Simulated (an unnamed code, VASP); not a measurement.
TiGeRu4: VASP beside the unnamed code

File INCAR:

```
PREC     = Accurate       # precision mode
ENCUT    = 600            # plane-wave cutoff, eV
EDIFF    = 1E-6           # SCF threshold, eV
ISMEAR   = 0              # smearing method
SIGMA    = 0.1            # smearing width, eV
LREAL    = False          # projectors in reciprocal space
LASPH    = True           # aspherical terms in the spheres
NELM     = 80             # most SCF steps
ALGO     = Fast           # electronic algorithm
ISIF     = 3              # what is computed and relaxed
LWAVE    = False          # write WAVECAR
LCHARG   = False          # write CHGCAR
GGA      = PE             # functional
IBRION   = 2              # ionic algorithm
NSW      = 100            # ionic steps
EDIFFG   = -0.01          # ionic threshold
KPAR     = 4
```

The input KPOINTS:

```
Automatic mesh
0
Gamma
  6 10 4
```

Contents of POSCAR:

```
TiGeRu4
1.0
    6.1264275216      0.0000000000      0.0000000000
    0.0000000000      2.9508882765      0.0000000000
    0.0000000000      0.0000000000      9.4663894713
Ti Ge Ru
2 2 8
Direct
    0.2500000000      0.5000000000      0.4687289355
    0.7500000000      0.5000000000      0.5312710645
    0.5000000000      0.0000000000      0.0000000000
    0.0000000000      0.0000000000      0.0000000000
    0.4640293427      0.0000000000      0.6586264730
    0.0359706573      0.0000000000      0.6586264730
    0.7500000000      0.5000000000      0.8349373971
    0.2500000000      0.5000000000      0.8547863890
    0.5359706573      0.0000000000      0.3413735270
    0.9640293427      0.0000000000      0.3413735270
    0.7500000000      0.5000000000      0.1452136110
    0.2500000000      0.5000000000      0.1650626029
```

Input for the unnamed code:

```yaml
crystal:
  lattice:
    - [6.1264275216, 0.0, 0.0]
    - [0.0, 2.9508882765, 0.0]
    - [0.0, 0.0, 9.4663894713]
  atoms:
    - { symbol: Ti, position: [0.25, 0.5, 0.4687289355] }
    - { symbol: Ti, position: [0.75, 0.5, 0.5312710645] }
    - { symbol: Ge, position: [0.5, 0.0, 0.0] }
    - { symbol: Ge, position: [0.0, 0.0, 0.0] }
    - { symbol: Ru, position: [0.4640293427, 0.0, 0.658626473] }
    - { symbol: Ru, position: [0.0359706573, 0.0, 0.658626473] }
    - { symbol: Ru, position: [0.75, 0.5, 0.8349373971] }
    - { symbol: Ru, position: [0.25, 0.5, 0.854786389] }
    - { symbol: Ru, position: [0.5359706573, 0.0, 0.341373527] }
    - { symbol: Ru, position: [0.9640293427, 0.0, 0.341373527] }
    - { symbol: Ru, position: [0.75, 0.5, 0.145213611] }
    - { symbol: Ru, position: [0.25, 0.5, 0.1650626029] }
basis:
  ecutwfc: 420
kpoints:
  mp_grid: { grid: [6, 10, 4] }
hamiltonian:
  xc: pbe
scf:
  occupations: { method: gaussian, width: 0.1 }
output:
  forces: true
  stress: true
  eigenvalues: true
  write_density: true
  write_potential: true
  elf: true
  volumetric_format: npy
relax:
  adjacent_minimum: "off"
  f_tol: 0.01
  max_steps: 80
  cell: { stress_tol: 0.05 }
```

Change from the starting cell: the structure that the rattled cell fell into.

Alike in both runs: task relaxation of cell and atoms; functional PBE; k mesh 6 × 10 × 4; occupations gaussian, width 0.1 eV; no spin polarisation.

|  | VASP | unnamed code |
| --- | --- | --- |
| version | VASP 6.6.1 | unnamed code |
| potentials or method | VASP PAW PBE potentials, release 64 (Ti_sv, Ge_d, Ru_pv) | scalar-relativistic, plane waves, PAW |
| plane-wave cutoff (eV) | 600 | 420 |
| valence electrons in the cell | 164 | 180 |

|  | VASP | unnamed code | unnamed code less VASP |
| --- | --- | --- | --- |
| gap on the k mesh at the Fermi level, each at its own relaxed structure (eV) | none | none | - |
| relaxed volume (Å³/atom) | 14.27 | 14.26 | -0.004 |
| relaxed length of the cell vector where the two differ most in proportion (Å) | 6.126 | 6.121 | -0.0049 |

A gap of «none» marks a metal or a gap that the smearing closes. VASP's potentials hold 164 valence electrons a cell and the unnamed code's 180, so a difference there can come from the potentials and not from the codes.

Time and hardware:

- unnamed code: 133 s of wall time on 4 threads of an Arm Neoverse V2, started by `dft run input.yaml --threads 4 --pin off --max-ram 10240MiB --backend cpu --events-out ev --progress --plain --runs-dir out`.

Each run was timed once on a shared host, so it is rough. The unnamed code's time covers its whole relaxation, of 5 steps. The unnamed code was a development build.
